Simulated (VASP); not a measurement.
# Au in VASP: single point with PBEsol

Aim: the single point of Au with PBEsol.

All numbers are computed with VASP 6.6.1; they aren't measurements. Logs are shortened: lines on timing, memory, paths and dates and some standing lists are left out, and cuts for length are marked.

**1. The cell of the first run**

The cell holds a molecule in a box, 1 atom: a = 15.000 Å, b = 15.500 Å, c = 16.000 Å, α = 90.00°, β = 90.00°, γ = 90.00°.

**2. Single point, PBEsol, collinear spin**

Contents of INCAR:

```
SYSTEM = Au
PREC = Accurate ; ENCUT = 400
EDIFF = 1E-6 ; ISMEAR = 0
SIGMA = 0.005 ; LREAL = .False.
LASPH = .True. ; NELM = 200
ALGO = Normal ; ISIF = 2
LWAVE = .False. ; LCHARG = .False.
ISPIN = 2 ; MAGMOM = 1
LORBIT = 11 ; LMAXMIX = 4
GGA = PS ; ISYM = 0
NBANDS = 16 ; GGA_COMPAT = .False.
NELMDL = -8
```

Contents of KPOINTS:

```
regular mesh
0
Gamma
  1 1 1
  0 0 0
```

Contents of POSCAR:

```
Au
1.0
   15.0000000000      0.0000000000      0.0000000000
    0.0000000000     15.5000000000      0.0000000000
    0.0000000000      0.0000000000     16.0000000000
Au
1
Direct
    0.5000000000      0.5000000000      0.5000000000
```

Potentials or basis: VASP PAW PBE potentials, release 64 (Au).

Launch:

```console
cat potpaw_PBE.64/Au/POTCAR > POTCAR
mpirun -np 1 vasp_gam > vasp.out
```

OUTCAR:

```text
SYSTEM = Au
   PREC = Accurate
   ENCUT = 400
   EDIFF = 1E-6
   ISMEAR = 0
   LREAL = .False.
   LASPH = .True.
   NELM = 200
   ISIF = 2
   ISPIN = 2
   LORBIT = 11
   GGA = PS
   ISYM = 0
   NELMDL = -8

 ion  position               nearest neighbor table
   1  0.500  0.500  0.500-

IMPORTANT INFORMATION: All symmetrisations will be switched off!
NOSYMM: (Re-)initialisation of all symmetry stuff for point group C_1.

----------------------------------------------------------------------------------------

                                     Primitive cell

  volume of cell :    3720.0000

  direct lattice vectors                    reciprocal lattice vectors
    15.000000000  0.000000000  0.000000000     0.066666667  0.000000000  0.000000000
     0.000000000 15.500000000  0.000000000     0.000000000  0.064516129  0.000000000
     0.000000000  0.000000000 16.000000000     0.000000000  0.000000000  0.062500000

  length of vectors
    15.000000000 15.500000000 16.000000000     0.066666667  0.064516129  0.062500000

  position of ions in fractional coordinates (direct lattice)
     0.500000000  0.500000000  0.500000000

  ion indices of the primitive-cell ions
   primitive index   ion index
                 1           1

----------------------------------------------------------------------------------------

 KPOINTS: regular mesh

Automatic generation of k-mesh.
 Grid dimensions read from file:
 generate k-points for:    1    1    1

 Generating k-lattice:

  Cartesian coordinates                     Fractional coordinates (reciprocal lattice)
     0.066666667  0.000000000  0.000000000     1.000000000  0.000000000  0.000000000
     0.000000000  0.064516129  0.000000000     0.000000000  1.000000000  0.000000000
     0.000000000  0.000000000  0.062500000     0.000000000  0.000000000  1.000000000

  Length of vectors
     0.066666667  0.064516129  0.062500000

  Shift w.r.t. Gamma in fractional coordinates (k-lattice)
     0.000000000  0.000000000  0.000000000

 Subroutine IBZKPT returns following result:
 ===========================================

 Found      1 irreducible k-points:

 Following reciprocal coordinates:
            Coordinates               Weight
  0.000000  0.000000  0.000000      1.000000
   k-points           NKPTS =      1   k-points in BZ     NKDIM =      1   number of bands    NBANDS=     16
   number of dos      NEDOS =    301   number of ions     NIONS =      1
   total plane-waves  NPLWV = ******
   dimension x,y,z NGX =    98 NGY =  108 NGZ =  108
   dimension x,y,z NGXF=   196 NGYF=  216 NGZF=  216
   ions per type =               1
   NGX,Y,Z   is equivalent  to a cutoff of  10.86, 11.58, 11.22 a.u.
   NGXF,Y,Z  is equivalent  to a cutoff of  21.72, 23.17, 22.44 a.u.
 SYSTEM =  Au
   PREC   = accura    normal or accurate (medium, high low for compatibility)
   ISTART =      0    job   : 0-new  1-cont  2-samecut
   ICHARG =      2    charge: 1-file 2-atom 10-const
   ISPIN  =      2    spin polarized calculation?
   LNONCOLLINEAR =      F non collinear calculations
   LSORBIT =      F    spin-orbit coupling
   LASPH  =      T    aspherical Exc in radial PAW
   ENCUT  =  400.0 eV  29.40 Ry    5.42 a.u.  24.46 25.28 26.09*2*pi/ulx,y,z
   NELM   =    200;   NELMIN=  2; NELMDL= -8     # of ELM steps
   EDIFF  = 0.1E-05   stopping-criterion for ELM
   LREAL  =      F    real-space projection
   EDIFFG = 0.1E-04   stopping-criterion for IOM
   NSW    =      0    number of steps for IOM
   IBRION =     -1    ionic relax: 0-MD 1-quasi-New 2-CG
   NFREE  =      0    steps in history (QN), initial steepest desc. (CG)
   ISIF   =      2    stress and relaxation
   ISYM   =      0    0-nonsym 1-usesym 2-fastsym
   POTIM  = 0.5000    time-step for ionic-motion
   TEBEG  =    0.0;   TEEND  =   0.0 temperature during run
   PSTRESS=    0.0 pullay stress
   NELECT =      11.0000    total number of electrons
   NUPDOWN=      -1.0000    fix difference up-down
   EMIN   =  10.00;   EMAX   =-10.00  energy-range for DOS
   EFERMI =   0.00;   METHOD = LEGACY
   ISMEAR =     0;   SIGMA  =   0.01  broadening in eV -4-tet -1-fermi 0-gaus
   EFERMI_NEDOS =   21; number of points for ismear=-14 and -15
   IALGO  =     38    algorithm
   IMIX   =      4    mixing-type and parameters
     AMIX     =   0.40;   BMIX     =  1.00
     AMIX_MAG =   1.60;   BMIX_MAG =  1.00
  volume/ion in A,a.u.               =    3720.00     25103.80
  Fermi-wavevector in a.u.,A,eV,Ry     =   0.234977  0.444042  0.751233  0.055214
  Thomas-Fermi vector in A             =   1.033633
   LORBIT       =     11    0 simple, 1 ext, 2 COOP (PROOUT), +10 PAW based schemes
   GGA     = PS    functional components
   LHFCALC =     F    Hartree Fock is set to
   AEXX    =    0.0000 exact exchange contribution
   IVDW    =     0    specifies the selected vdW correction
   LEPSILON=     F    determine dielectric tensor
   LRPA    =     F    only Hartree local field effects (RPA)
 spin polarized calculation
 Gauss-broadening in eV      SIGMA  =   0.01
  energy-cutoff  :      400.00
  volume of cell :     3720.00
 maximum number of plane-waves:     33758
 NGX is ok and might be reduce to    98

 number of electron      10.9999998 magnetization       1.0000000

 Free energy of the ion-electron system (eV)
  ---------------------------------------------------
  ext. energy  EPLUGINS =         0.00000000
  ---------------------------------------------------
  free energy    TOTEN  =        -0.20342741 eV

  energy without entropy =       -0.20342741  energy(sigma->0) =       -0.20342741

 E-fermi :  -6.0477     XC(G=0):  -0.2739

 val. band max:       -6.0703767047   @ k =   0.0000   0.0000   0.0000
 cond. band min:      -5.3041075373   @ k =   0.0000   0.0000   0.0000
 fundamental gap:      0.7662691673
 Fermi energy:        -6.0477047596

 spin component 1

 k-point     1 :       0.0000    0.0000    0.0000
  band No.  band energies     occupation
      1      -6.9443      1.00000
      2      -6.9443      1.00000
      3      -6.9443      1.00000
      4      -6.9443      1.00000
      5      -6.9443      1.00000
      6      -6.0704      1.00000
      7      -0.8689      0.00000
      8      -0.8680      0.00000
      9      -0.8669      0.00000
     10      -0.0993      0.00000
     11       0.5142      0.00000
     12       0.5501      0.00000
     13       0.5911      0.00000
     14       0.6018      0.00000
     15       0.6411      0.00000
     16       0.6845      0.00000
 Fermi energy:        -6.0477047596

 spin component 2

 k-point     1 :       0.0000    0.0000    0.0000
  band No.  band energies     occupation
      1      -6.6571      1.00000
      2      -6.6571      1.00000
      3      -6.6571      1.00000
      4      -6.6571      1.00000
      5      -6.6571      1.00000
      6      -5.3041      0.00000
      7      -0.2796      0.00000
      8      -0.2782      0.00000
      9      -0.2766      0.00000
     10      -0.0149      0.00000
     11       0.5127      0.00000
     12       0.5570      0.00000
     13       0.7138      0.00000
     14       0.7505      0.00000
     15       0.7672      0.00000
     16       0.7905      0.00000

------------------------ aborting loop because EDIFF is reached ----------------------------------------

  FORCE on cell =-STRESS in cart. coord.  units (eV):
  Direction    XX          YY          ZZ          XY          YZ          ZX
  --------------------------------------------------------------------------------------
  -------------------------------------------------------------------------------------
  Total       -0.0137466     -0.0140052     -0.0136083      0.0000006      0.0000001      0.0000003
  in kB       -0.0059206     -0.0060319     -0.0058610      0.0000003      0.0000000      0.0000001
  external PRESSURE =      -0.0059378 kB  Pullay stress =       0.0000000 kB

 VOLUME and BASIS-vectors are now :
 -----------------------------------------------------------------------------
  energy-cutoff  :      400.00
  volume of cell :     3720.00
      direct lattice vectors                 reciprocal lattice vectors
    15.000000000  0.000000000  0.000000000     0.066666667  0.000000000  0.000000000
     0.000000000 15.500000000  0.000000000     0.000000000  0.064516129  0.000000000
     0.000000000  0.000000000 16.000000000     0.000000000  0.000000000  0.062500000

 POSITION                                       TOTAL-FORCE (eV/Angst)
 -----------------------------------------------------------------------------------
      7.50000      7.75000      8.00000        -0.000000      0.000000      0.000000
 -----------------------------------------------------------------------------------
    total drift:                               -0.000000      0.000000      0.000000

  FREE ENERGIE OF THE ION-ELECTRON SYSTEM (eV)
  ---------------------------------------------------
  free  energy   TOTEN  =        -0.2034274123 eV

  energy  without entropy=       -0.2034274123  energy(sigma->0) =       -0.20342741

 total charge

# of ion       s       p       d       tot
------------------------------------------
    1        0.467   0.000   9.036   9.502

 magnetization (x)

# of ion       s       p       d       tot
------------------------------------------
    1        0.467   0.000  -0.031   0.436
```

Run time: 4.6 min. Hardware: 1 thread of Intel Xeon 8481C, shared host; peak memory 2.4 GiB.

Results:

* Free energy: -0.2034 eV
* Gap between the frontier levels: 0.77 eV
* Net moment: 1.00 μB per cell
* Site moments: Au +0.44 μB
* Valence electrons inside the program's atomic spheres: Au 9.50

Levels at points of the mesh, in eV from the valence-band top:
Spin up:
```
           k point  band 2  band 3  band 4  band 5  band 6  band 7  band 8  band 9  band 10  band 11
(0.00, 0.00, 0.00)   -0.87   -0.87   -0.87   -0.87    0.00    5.20    5.20    5.20     5.97     6.58
```
Spin down:
```tsv
k point	band 2	band 3	band 4	band 5	band 6	band 7	band 8	band 9
(0.00, 0.00, 0.00)	-0.59	-0.59	-0.59	-0.59	0.77	5.79	5.79	5.79
```

Caveat: the PAW data sets were made with another functional, which shifts forces and pressure a little; spin-orbit coupling is left out, which moves the levels of the heavy elements.
